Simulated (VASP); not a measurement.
# V2N3 (P-3m1) in VASP: notebook, part 2 of 2

VASP 6.6.1. The steps go on from the part before.

## (3) Single point, PBEsol (strain +0.0450 x Voigt [1, 1, 0, 0, 0, 0])

INCAR reads:

```
  PREC = Accurate
  ENCUT = 520
  EDIFF = 1E-6
  ISMEAR = 0
  SIGMA = 0.15
  LREAL = F
  LASPH = T
  NELM = 60
  ALGO = Normal
  ISIF = 2
  LWAVE = F
  LCHARG = F
  GGA = PS
  NBANDS = 28
```

KPOINTS reads:

```
Automatic mesh
0
Gamma
  18 18 8
```

POSCAR reads:

```
V2N3
1.0
    2.9048774085      0.0000000000      0.0000000000
   -1.4524387042      2.5156976306      0.0000000000
    0.0000000000      0.0000000000      6.1963538749
V N
2 3
Direct
    0.6666666667      0.3333333333      0.3021155180
    0.3333333333      0.6666666667      0.6978844820
    0.0000000000      0.0000000000      0.5000000000
    0.0000000000      0.0000000000      0.1074399115
    0.0000000000      0.0000000000      0.8925600885
```

Potentials or basis: VASP PAW PBE potentials, release 64 (V_sv, N).

Launch:

```console
> cat potpaw_PBE.64/V_sv/POTCAR potpaw_PBE.64/N/POTCAR > POTCAR
> mpirun -np 1 vasp_std > vasp.out
```

OUTCAR:

```text
PREC = Accurate
   ENCUT = 520
   EDIFF = 1E-6
   ISMEAR = 0
   LREAL = F
   LASPH = T
   NELM = 60
   ISIF = 2
   GGA = PS

 ion  position               nearest neighbor table
   1  0.667  0.333  0.302-   4 2.07   4 2.07   4 2.07   3 2.08   3 2.08   3 2.08
   2  0.333  0.667  0.698-   5 2.07   5 2.07   5 2.07   3 2.08   3 2.08   3 2.08
   3  0.000  0.000  0.500-   1 2.08   2 2.08   2 2.08   1 2.08   1 2.08   2 2.08
   4  0.000  0.000  0.107-   5 1.33   1 2.07   1 2.07   1 2.07
[... 950 lines left out ...]
  --------------------------------------------------------------------------------------
  -------------------------------------------------------------------------------------
  Total       -7.3397184     -7.3397184     -2.6303124     -0.0000000      0.0000000      0.0000000
  in kB     -259.6973491   -259.6973491    -93.0669438     -0.0000000      0.0000000      0.0000000
  external PRESSURE =    -204.1538807 kB  Pullay stress =       0.0000000 kB

 VOLUME and BASIS-vectors are now :
 -----------------------------------------------------------------------------
  energy-cutoff  :      520.00
  volume of cell :       45.28
      direct lattice vectors                 reciprocal lattice vectors
     2.904877408  0.000000000  0.000000000     0.344248607  0.198752026  0.000000000
    -1.452438704  2.515697631  0.000000000     0.000000000  0.397504051  0.000000000
     0.000000000  0.000000000  6.196353875     0.000000000  0.000000000  0.161385231

 POSITION                                       TOTAL-FORCE (eV/Angst)
 -----------------------------------------------------------------------------------
      1.45244      0.83857      1.87201         0.000000     -0.000000      0.151242
     -0.00000      1.67713      4.32434        -0.000000      0.000000     -0.151242
      0.00000      0.00000      3.09818         0.000000      0.000000      0.000000
      0.00000      0.00000      0.66574         0.000000      0.000000      0.419948
      0.00000      0.00000      5.53062         0.000000     -0.000000     -0.419948
 -----------------------------------------------------------------------------------
    total drift:                               -0.000000      0.000000      0.000000

  FREE ENERGIE OF THE ION-ELECTRON SYSTEM (eV)
  ---------------------------------------------------
  free  energy   TOTEN  =       -49.5805666333 eV

  energy  without entropy=      -49.5492157673  energy(sigma->0) =      -49.56489120
```

stdout:

```text
POSCAR found type information on POSCAR V N
 POSCAR found :  2 types and       5 ions
 scaLAPACK will be used
 -----------------------------------------------------------------------------
|                                                                             |
|                                                                             |
|     You enforced a specific xc type in the INCAR file but a different       |
|     I HOPE YOU KNOW WHAT YOU ARE DOING!                                     |
|                                                                             |
 -----------------------------------------------------------------------------

 LDA part: xc-table for (Slater+PW92), standard interpolation
 POSCAR, INCAR and KPOINTS ok, starting setup
 FFT: planning ... GRIDC
 FFT: planning ... GRID_SOFT
 FFT: planning ... GRID
 WAVECAR not read
 entering main loop
```

Wall time 4.8 min (1 thread of Intel Xeon 6975P-C, shared host); peak memory 0.38 GiB.

Results:

```
Free energy   : -49.5806 eV
Pressure      : -20.4 GPa
Largest force : 0.420 eV/Å
```

Forces in eV/Å, atoms in the order of the input:
```
V    0.000  0.000  0.151
V    0.000  0.000 -0.151
N    0.000  0.000  0.000
N    0.000  0.000  0.420
N    0.000  0.000 -0.420
```

Stress tensor (GPa, compression positive):
```
-25.97   0.00   0.00
  0.00 -25.97   0.00
  0.00   0.00  -9.31
```

Caveat: the cell differs from its parent crystal (strain +0.0450 x Voigt [1, 1, 0, 0, 0, 0]); the PAW data sets were made with another functional, which shifts forces and pressure a little; the run has no spin polarisation.

## (4) Single point, PBEsol (strain +0.0525 x Voigt [1, 1, 0, 0, 0, 0])

INCAR reads:

```
SYSTEM = V2N3
PREC = Accurate ; ENCUT = 520
EDIFF = 1E-6 ; ISMEAR = 0
SIGMA = 0.15 ; LREAL = .False.
LASPH = .True. ; NELM = 80
ALGO = Normal ; ISIF = 2
LWAVE = .False. ; LCHARG = .True.
GGA = PS ; LELF = .True.
LVHAR = .True. ; NBANDS = 28
```

KPOINTS reads:

```
Automatic mesh
0
Gamma
  18 18 8
  0 0 0
```

Changes to POSCAR since step 3:

```diff
@@ -2,4 +2,4 @@
 1.0
-    2.9048774085      0.0000000000      0.0000000000
-   -1.4524387042      2.5156976306      0.0000000000
+    2.9257258109      0.0000000000      0.0000000000
+   -1.4628629055      2.5337528768      0.0000000000
     0.0000000000      0.0000000000      6.1963538749
```

Launch:

```console
> cat potpaw_PBE.64/V_sv/POTCAR potpaw_PBE.64/N/POTCAR > POTCAR
> mpirun -np 1 vasp_std > vasp.out
```

It took 4.3 min on 1 thread of Intel Xeon 6975P-C, shared host; peak memory 0.39 GiB.

It converged, with:

```
Free energy   : -49.4690 eV
Pressure      : -23.1 GPa
Largest force : 0.450 eV/Å
```

Forces in eV/Å, atoms in the order of the input:
```
V    0.000  0.000  0.180
V    0.000  0.000 -0.180
N    0.000  0.000  0.000
N    0.000  0.000  0.450
N    0.000  0.000 -0.450
```

Stress tensor (GPa, compression positive):
```
-29.32   0.00   0.00
  0.00 -29.32   0.00
  0.00   0.00 -10.54
```

Levels at points of the mesh, in eV from the Fermi level:
```tsv
k point	band 17	band 18	band 19	band 20	band 21	band 22	band 23	band 24
(0.00, 0.00, 0.00)	-3.72	-2.05	-2.05	-0.51	0.19	0.19	1.10	1.76
(0.50, 0.00, 0.00)	-4.01	-3.08	-1.33	-1.13	0.36	1.35	1.53	1.78
(0.00, 0.00, 0.50)	-3.06	-1.22	-1.22	-1.08	0.09	0.09	0.91	0.91
(0.50, 0.00, 0.50)	-4.33	-2.07	-1.55	-0.83	0.37	1.30	1.79	1.98
```

Caveat: the cell differs from its parent crystal (strain +0.0525 x Voigt [1, 1, 0, 0, 0, 0]); the PAW data sets were made with another functional, which shifts forces and pressure a little; the run has no spin polarisation.

## (5) Single point, PBEsol (strain +0.0600 x Voigt [1, 1, 0, 0, 0, 0])

INCAR reads:

```
SYSTEM = V2N3
PREC     = Accurate       ! precision mode
ENCUT    = 520            ! plane-wave cutoff, eV
EDIFF    = 1E-6           ! SCF threshold, eV
ISMEAR   = 0              ! smearing method
SIGMA    = 0.15           ! smearing width, eV
LREAL    = .FALSE.        ! projectors in reciprocal space
LASPH    = .TRUE.         ! aspherical terms in the spheres
NELM     = 80             ! most SCF steps
ALGO     = Normal         ! electronic algorithm
ISIF     = 2              ! what is computed and relaxed
LWAVE    = .FALSE.        ! write WAVECAR
LCHARG   = .FALSE.        ! write CHGCAR
GGA      = PS             ! functional
NBANDS   = 28             ! bands
```

KPOINTS reads:

```
Automatic mesh
0
G
  18 18 8
  0 0 0
```

Changes to POSCAR since step 4:

```diff
@@ -2,4 +2,4 @@
 1.0
-    2.9257258109      0.0000000000      0.0000000000
-   -1.4628629055      2.5337528768      0.0000000000
+    2.9465742134      0.0000000000      0.0000000000
+   -1.4732871067      2.5518081229      0.0000000000
     0.0000000000      0.0000000000      6.1963538749
```

Launch:

```console
> cat potpaw_PBE.64/V_sv/POTCAR potpaw_PBE.64/N/POTCAR > POTCAR
> mpirun -np 1 vasp_std > vasp.out
```

Run time: 4.5 min. Hardware: 1 thread of Intel Xeon 6975P-C, shared host; peak memory 0.39 GiB.

It converged, with:

```yaml
Free_energy: -49.3434 eV
Pressure: -25.4 GPa
Largest_force: 0.474 eV/Å
```

Forces on the atoms (eV/Å):
```
V    0.000  0.000  0.210
V    0.000  0.000 -0.210
N    0.000  0.000  0.000
N    0.000  0.000  0.474
N    0.000  0.000 -0.474
```

Stress tensor (GPa, compression positive):
```
-32.31   0.00   0.00
  0.00 -32.31   0.00
  0.00   0.00 -11.53
```

Levels at points of the mesh, in eV from the Fermi level:
```tsv
k point	band 18	band 19	band 20	band 21	band 22	band 23
(0.00, 0.00, 0.00)	-2.04	-2.04	-0.50	0.16	0.16	1.09
(0.50, 0.00, 0.00)	-3.03	-1.32	-1.11	0.38	1.29	1.47
(0.00, 0.00, 0.50)	-1.22	-1.22	-1.03	0.08	0.08	0.87
(0.50, 0.00, 0.50)	-2.04	-1.51	-0.85	0.37	1.24	1.72
```

Caveat: the cell differs from its parent crystal (strain +0.0600 x Voigt [1, 1, 0, 0, 0, 0]); the PAW data sets were made with another functional, which shifts forces and pressure a little; the run has no spin polarisation.

## (6) The runs side by side

```tsv
cell	gap on the mesh (eV)	pressure (GPa)	largest force (eV/Å)
a = 2.863, b = 2.863, c = 6.196 Å, angles 90.0, 90.0, 120.0°, 5 atoms	none	-14.3	0.34
a = 2.905, b = 2.905, c = 6.196 Å, angles 90.0, 90.0, 120.0°, 5 atoms	none	-20.4	0.42
a = 2.926, b = 2.926, c = 6.196 Å, angles 90.0, 90.0, 120.0°, 5 atoms	none	-23.1	0.45
a = 2.947, b = 2.947, c = 6.196 Å, angles 90.0, 90.0, 120.0°, 5 atoms	none	-25.4	0.47
```

Alike in all rows: task single point; level PBEsol; potentials or basis VASP PAW PBE potentials, release 64 (V_sv, N); no spin polarisation; k mesh 18 × 18 × 8; cutoff (eV) 520; smearing gaussian 0.15 eV.

Caveats: the PAW data sets were made with another functional, which shifts forces and pressure a little; the run has no spin polarisation.

Total energies depend on the potentials used, so only differences within one code and one set of settings carry meaning.
